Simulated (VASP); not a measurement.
Here is a VASP 6.6.1 calculation.

Contents of INCAR:

```
ALGO = Normal
EDIFF = 1E-7
EDIFFG = -0.002
ENCUT = 500
GGA = CA
GGA_COMPAT = False
IBRION = 2
ISIF = 3
ISMEAR = -1
LASPH = True
LCHARG = False
LREAL = False
LWAVE = False
NELM = 120
NELMIN = 4
NSW = 100
PREC = Accurate
SIGMA = 0.1
```

KPOINTS

```
k-points
0
Gamma
  10 10 10
```

POSCAR

```
Al2Au
1.0
    0.0000000000      3.0000000000      3.0000000000
    3.0000000000      0.0000000000      3.0000000000
    3.0000000000      3.0000000000      0.0000000000
Al Au
2 1
Direct
    0.2500000000      0.2500000000      0.2500000000
    0.7500000000      0.7500000000      0.7500000000
    0.0000000000      0.0000000000      0.0000000000
```

Potentials or basis: VASP PAW LDA potentials, release 64 (Al, Au).

Command:

```bash
$ cat potpaw_LDA.64/Al/POTCAR potpaw_LDA.64/Au/POTCAR > POTCAR
$ mpirun -np 1 vasp_std > vasp.out
```

Question: Predict the relaxed cell.

Answer: a = 4.215 Å, b = 4.215 Å, c = 4.215 Å, α = 60.00°, β = 60.00°, γ = 60.00°.

Question: Predict the relaxed volume.

Answer: 17.65 Å³/atom.

Question: What does it give for the band gap on the k mesh?

Answer: Zero (an odd number of electrons rules out a gap without spin polarisation).

Question: Estimate the space group after relaxing (to 0.1 Å).

Answer: Fm-3m (No. 225).

Final structure:
```
Al Au
1.0
     0.00000    2.98032    2.98032
     2.98032    0.00000    2.98032
     2.98032    2.98032    0.00000
Al Au
2 1
Direct
  0.25000 0.25000 0.25000
  0.75000 0.75000 0.75000
  0.00000 0.00000 0.00000
```

Caveat: spin-orbit coupling is left out, which moves the levels of the heavy elements. Zero-point motion and thermal expansion aren't in these numbers.

Run time: the LDA cell relaxation behind this (3 atoms in its input) took 34 s on one MPI rank of Intel Xeon (Emerald Rapids). The host was shared with other jobs.
